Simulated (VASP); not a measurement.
# HgTe (Cmcm) in VASP: single point with PBEsol

Aim: the single point of HgTe with PBEsol.

Everything below comes from runs of VASP 6.6.1. Logs are shortened: lines on timing, memory, paths and dates and some standing lists are left out, and cuts for length are marked.

### 1 The cell of the first run

The structure is orthorhombic, space group Cmcm (No. 63). The conventional cell has a = 5.985 Å, b = 6.934 Å, c = 5.798 Å, α = 90.00°, β = 90.00°, γ = 90.00°. Within 4.0 Å of Hg (site symmetry m2m) lie 6 Te at 3.02 to 3.87 Å and 2 Hg at 3.63 Å. Within 4.0 Å of Te (site symmetry m2m) lie 6 Hg at 3.02 to 3.87 Å.

### 2 Single point, PBEsol

INCAR

```
SYSTEM = HgTe
ALGO     = Normal         ! electronic algorithm
EDIFF    = 1E-6           ! SCF threshold, eV
ENCUT    = 500            ! plane-wave cutoff, eV
GGA      = PS             ! functional
GGA_COMPAT= .FALSE.      
ISIF     = 2              ! what is computed and relaxed
ISMEAR   = -1             ! smearing method
LASPH    = .TRUE.         ! aspherical terms in the spheres
LCHARG   = .FALSE.        ! write CHGCAR
LREAL    = .FALSE.        ! projectors in reciprocal space
LWAVE    = .FALSE.        ! write WAVECAR
NBANDS   = 26             ! bands
NELM     = 120            ! most SCF steps
PREC     = Accurate       ! precision mode
SIGMA    = 0.1            ! smearing width, eV
```

KPOINTS

```
k-points
0
G
  4 4 3
  0 0 0
```

POSCAR

```
HgTe
1.0
    2.9925180000     -3.4669290000      0.0000000000
    2.9925180000      3.4669290000      0.0000000000
    0.0000000000      0.0000000000      5.7981570000
Hg Te
2 2
Direct
    0.3430500000      0.6569500000      0.7500000000
    0.6569500000      0.3430500000      0.2500000000
    0.7848090000      0.2151910000      0.7500000000
    0.2151910000      0.7848090000      0.2500000000
```

Potentials or basis: VASP PAW PBE potentials, release 64 (Hg, Te).

Started as:

```
$ cat potpaw_PBE.64/Hg/POTCAR potpaw_PBE.64/Te/POTCAR > POTCAR
$ mpirun -np 1 vasp_std > vasp.out
```

OUTCAR:

```text
SYSTEM = HgTe
   EDIFF = 1E-6
   ENCUT = 500
   GGA = PS
   ISIF = 2
   ISMEAR = -1
   LASPH = .TRUE.
   LREAL = .FALSE.
   NELM = 120
   PREC = Accurate

 ion  position               nearest neighbor table
   1  0.343  0.657  0.750-   3 3.02   3 3.02   4 3.03   4 3.03   3 3.06   2 3.63   2 3.63
   2  0.657  0.343  0.250-   4 3.02   4 3.02   3 3.03   3 3.03   4 3.06   1 3.63   1 3.63
   3  0.785  0.215  0.750-   1 3.02   1 3.02   2 3.03   2 3.03   1 3.06
   4  0.215  0.785  0.250-   2 3.02   2 3.02   1 3.03   1 3.03   2 3.06

  LATTYP: Found a base centered orthorhombic cell.
 ALAT       =     5.9850360000
 B/A-ratio  =     1.1585323798
 C/A-ratio  =     0.9687756264

  Lattice vectors:

 A1 = (   2.9925180000,  -3.4669290000,   0.0000000000)
 A2 = (   2.9925180000,   3.4669290000,   0.0000000000)
 A3 = (   0.0000000000,   0.0000000000,   5.7981570000)

Analysis of symmetry for initial positions (statically):
=====================================================================
 Subroutine PRICEL returns:
 Original cell was already a primitive cell.

 Routine SETGRP: Setting up the symmetry group for a
 base centered orthorhombic supercell.

 Subroutine GETGRP returns: Found  8 space group operations
 (whereof  4 operations were pure point group operations)
 out of a pool of  8 trial point group operations.

The static configuration has the point symmetry C_2h.
 The point group associated with its full space group is D_2h.

Analysis of symmetry for dynamics (positions and initial velocities):
=====================================================================
 Subroutine PRICEL returns:
 Original cell was already a primitive cell.

 Routine SETGRP: Setting up the symmetry group for a
 base centered orthorhombic supercell.

 Subroutine GETGRP returns: Found  8 space group operations
 (whereof  4 operations were pure point group operations)
 out of a pool of  8 trial point group operations.

The dynamic configuration has the point symmetry C_2h.
 The point group associated with its full space group is D_2h.

 Subroutine INISYM returns: Found  8 space group operations
 (whereof  4 operations are pure point group operations),
 and found     1 'primitive' translations

----------------------------------------------------------------------------------------

                                     Primitive cell

  volume of cell :     120.3100

  direct lattice vectors                    reciprocal lattice vectors
     2.992518000 -3.466929000  0.000000000     0.167083373 -0.144219856  0.000000000
     2.992518000  3.466929000  0.000000000     0.167083373  0.144219856  0.000000000
     0.000000000  0.000000000  5.798157000     0.000000000  0.000000000  0.172468596

  length of vectors
     4.579821030  4.579821030  5.798157000     0.220717512  0.220717512  0.172468596

  position of ions in fractional coordinates (direct lattice)
     0.343050000  0.656950000  0.750000000
     0.656950000  0.343050000  0.250000000
     0.784809000  0.215191000  0.750000000
     0.215191000  0.784809000  0.250000000

  ion indices of the primitive-cell ions
   primitive index   ion index
                 1           1
                 2           2
                 3           3
                 4           4

----------------------------------------------------------------------------------------

 KPOINTS: k-points

Automatic generation of k-mesh.
 Grid dimensions read from file:
 generate k-points for:    4    4    3

 Generating k-lattice:

  Cartesian coordinates                     Fractional coordinates (reciprocal lattice)
     0.041770843 -0.036054964  0.000000000     0.250000000 -0.000000000  0.000000000
     0.041770843  0.036054964  0.000000000    -0.000000000  0.250000000  0.000000000
     0.000000000  0.000000000  0.057489532     0.000000000  0.000000000  0.333333333

  Length of vectors
     0.055179378  0.055179378  0.057489532

  Shift w.r.t. Gamma in fractional coordinates (k-lattice)
     0.000000000  0.000000000  0.000000000

 Subroutine IBZKPT returns following result:
 ===========================================

 Found     14 irreducible k-points:

 Following reciprocal coordinates:
            Coordinates               Weight
  0.000000  0.000000  0.000000      1.000000
  0.250000  0.000000  0.000000      4.000000
  0.500000  0.000000  0.000000      2.000000
  0.250000  0.250000  0.000000      2.000000
  0.500000  0.250000  0.000000      4.000000
 -0.250000  0.250000  0.000000      2.000000
  0.500000  0.500000  0.000000      1.000000
  0.000000  0.000000  0.333333      2.000000
  0.250000  0.000000  0.333333      8.000000
  0.500000  0.000000  0.333333      4.000000
  0.250000  0.250000  0.333333      4.000000
  0.500000  0.250000  0.333333      8.000000
 -0.250000  0.250000  0.333333      4.000000
  0.500000  0.500000  0.333333      2.000000
   k-points           NKPTS =     14   k-points in BZ     NKDIM =     14   number of bands    NBANDS=     26
   number of dos      NEDOS =    301   number of ions     NIONS =      4
   total plane-waves  NPLWV =  54432
   dimension x,y,z NGX =    36 NGY =   36 NGZ =   42
   dimension x,y,z NGXF=    72 NGYF=   72 NGZF=   84
   ions per type =               2   2
   NGX,Y,Z   is equivalent  to a cutoff of  13.07, 13.07, 12.04 a.u.
   NGXF,Y,Z  is equivalent  to a cutoff of  26.14, 26.14, 24.08 a.u.
 SYSTEM =  HgTe
   PREC   = accura    normal or accurate (medium, high low for compatibility)
   ISTART =      0    job   : 0-new  1-cont  2-samecut
   ICHARG =      2    charge: 1-file 2-atom 10-const
   ISPIN  =      1    spin polarized calculation?
   LNONCOLLINEAR =      F non collinear calculations
   LSORBIT =      F    spin-orbit coupling
   LASPH  =      T    aspherical Exc in radial PAW
   ENCUT  =  500.0 eV  36.75 Ry    6.06 a.u.   8.35  8.35 10.57*2*pi/ulx,y,z
   NELM   =    120;   NELMIN=  2; NELMDL= -5     # of ELM steps
   EDIFF  = 0.1E-05   stopping-criterion for ELM
   LREAL  =      F    real-space projection
   EDIFFG = 0.1E-04   stopping-criterion for IOM
   NSW    =      0    number of steps for IOM
   IBRION =     -1    ionic relax: 0-MD 1-quasi-New 2-CG
   NFREE  =      0    steps in history (QN), initial steepest desc. (CG)
   ISIF   =      2    stress and relaxation
   ISYM   =      2    0-nonsym 1-usesym 2-fastsym
   POTIM  = 0.5000    time-step for ionic-motion
   TEBEG  =    0.0;   TEEND  =   0.0 temperature during run
   PSTRESS=    0.0 pullay stress
   NELECT =      36.0000    total number of electrons
   NUPDOWN=      -1.0000    fix difference up-down
   EMIN   =  10.00;   EMAX   =-10.00  energy-range for DOS
   EFERMI =   0.00;   METHOD = LEGACY
   ISMEAR =    -1;   SIGMA  =   0.10  broadening in eV -4-tet -1-fermi 0-gaus
   EFERMI_NEDOS =   21; number of points for ismear=-14 and -15
   IALGO  =     38    algorithm
   IMIX   =      4    mixing-type and parameters
     AMIX     =   0.40;   BMIX     =  1.00
     AMIX_MAG =   1.60;   BMIX_MAG =  1.00
  volume/ion in A,a.u.               =      30.08       202.97
  Fermi-wavevector in a.u.,A,eV,Ry     =   1.094986  2.069223 16.313299  1.198994
  Thomas-Fermi vector in A             =   2.231301
   LORBIT       =      0    0 simple, 1 ext, 2 COOP (PROOUT), +10 PAW based schemes
   GGA     = PS    functional components
   LHFCALC =     F    Hartree Fock is set to
   AEXX    =    0.0000 exact exchange contribution
   IVDW    =     0    specifies the selected vdW correction
   LEPSILON=     F    determine dielectric tensor
   LRPA    =     F    only Hartree local field effects (RPA)
 non-spin polarized calculation
  energy-cutoff  :      500.00
  volume of cell :      120.31
 maximum number of plane-waves:      3079
 NGX is ok and might be reduce to    36

 number of electron      35.9999993 magnetization

 Free energy of the ion-electron system (eV)
  ---------------------------------------------------
  ext. energy  EPLUGINS =         0.00000000
  ---------------------------------------------------
  free energy    TOTEN  =        -8.20561976 eV

  energy without entropy =       -8.12346026  energy(sigma->0) =       -8.16454001

 E-fermi :   3.6945     XC(G=0):  -9.7494

 val. band max:        3.6725231132   @ k =   0.5000   0.0000   0.3333
 cond. band min:       3.7579809114   @ k =   0.5000   0.2500   0.0000
 fundamental gap:      0.0854577982
 Fermi energy:         3.6944640460

 k-point     1 :       0.0000    0.0000    0.0000
  band No.  band energies     occupation
      1      -8.1291      2.00000
      2      -7.0201      2.00000
      3      -3.0784      2.00000
      4      -2.9849      2.00000
      5      -2.9553      2.00000
      6      -2.9038      2.00000
[... 18 lines left out ...]
     25      10.6231      0.00000
     26      10.9502      0.00000

 k-point     2 :       0.2500    0.0000    0.0000
  band No.  band energies     occupation
      1      -7.8519      2.00000
      2      -7.0019      2.00000
      3      -3.1833      2.00000
      4      -3.0697      2.00000
      5      -3.0055      2.00000
      6      -2.9079      2.00000
[... 18 lines left out ...]
     25      10.5074      0.00000
     26      10.6776      0.00000

 k-point     3 :       0.5000    0.0000    0.0000
  band No.  band energies     occupation
      1      -7.3061      2.00000
      2      -7.2316      2.00000
      3      -3.2628      2.00000
      4      -3.1468      2.00000
      5      -3.0514      2.00000
      6      -3.0333      2.00000
[... 282 lines left out ...]
 k-point    13 :      -0.2500    0.2500    0.3333
  band No.  band energies     occupation
      1      -7.5118      2.00000
      2      -7.1162      2.00000
      3      -3.2520      2.00000
      4      -3.0623      2.00000
      5      -2.9687      2.00000
      6      -2.9631      2.00000
[... 18 lines left out ...]
     25       9.8703      0.00000
     26      11.0701      0.00000

 k-point    14 :       0.5000    0.5000    0.3333
  band No.  band energies     occupation
      1      -7.2239      2.00000
      2      -7.0766      2.00000
      3      -3.1951      2.00000
      4      -3.0904      2.00000
      5      -2.9555      2.00000
      6      -2.8813      2.00000
[... 18 lines left out ...]
     25      11.3833      0.00000
     26      11.8001      0.00000

------------------------ aborting loop because EDIFF is reached ----------------------------------------

  FORCE on cell =-STRESS in cart. coord.  units (eV):
  Direction    XX          YY          ZZ          XY          YZ          ZX
  --------------------------------------------------------------------------------------
  -------------------------------------------------------------------------------------
  Total       -2.2630376     -1.6394202     -2.8296265      0.0000000      0.0000000      0.0000000
  in kB      -30.1370451    -21.8322841    -37.6823529      0.0000000      0.0000000      0.0000000
  external PRESSURE =     -29.8838940 kB  Pullay stress =       0.0000000 kB

 VOLUME and BASIS-vectors are now :
 -----------------------------------------------------------------------------
  energy-cutoff  :      500.00
  volume of cell :      120.31
      direct lattice vectors                 reciprocal lattice vectors
     2.992518000 -3.466929000  0.000000000     0.167083373 -0.144219856  0.000000000
     2.992518000  3.466929000  0.000000000     0.167083373  0.144219856  0.000000000
     0.000000000  0.000000000  5.798157000     0.000000000  0.000000000  0.172468596

 POSITION                                       TOTAL-FORCE (eV/Angst)
 -----------------------------------------------------------------------------------
      2.99252      1.08827      4.34862         0.000000      0.024548      0.000000
      2.99252     -1.08827      1.44954         0.000000     -0.024548     -0.000000
      2.99252     -1.97483      4.34862         0.000000     -0.003646     -0.000000
      2.99252      1.97483      1.44954         0.000000      0.003646      0.000000
 -----------------------------------------------------------------------------------
    total drift:                               -0.000000      0.000000     -0.000000

  FREE ENERGIE OF THE ION-ELECTRON SYSTEM (eV)
  ---------------------------------------------------
  free  energy   TOTEN  =        -8.2056197611 eV

  energy  without entropy=       -8.1234602565  energy(sigma->0) =       -8.16454001
```

Run time: 40 s. Hardware: 1 thread of Intel Xeon 8481C, shared host; peak memory 0.24 GiB.

What came out:

```
Free energy            : -8.2056 eV
Pressure               : -3.0 GPa
Largest force          : 0.025 eV/Å
Band gap on the k mesh : zero (bands 18 and 19 overlap by 1.86 eV)
```

Forces on the atoms (eV/Å):
```
Hg   0.000  0.025  0.000
Hg   0.000 -0.025  0.000
Te   0.000 -0.004  0.000
Te   0.000  0.004  0.000
```

Caveat: the k points lie up to 0.36 Å⁻¹ apart, too coarse for converged energies and pressures of a metal; the PAW data sets were made with another functional, which shifts forces and pressure a little; spin-orbit coupling is left out, which moves the levels of the heavy elements.

The gap in the log of VASP goes by the Fermi energy; the results here count the filled bands.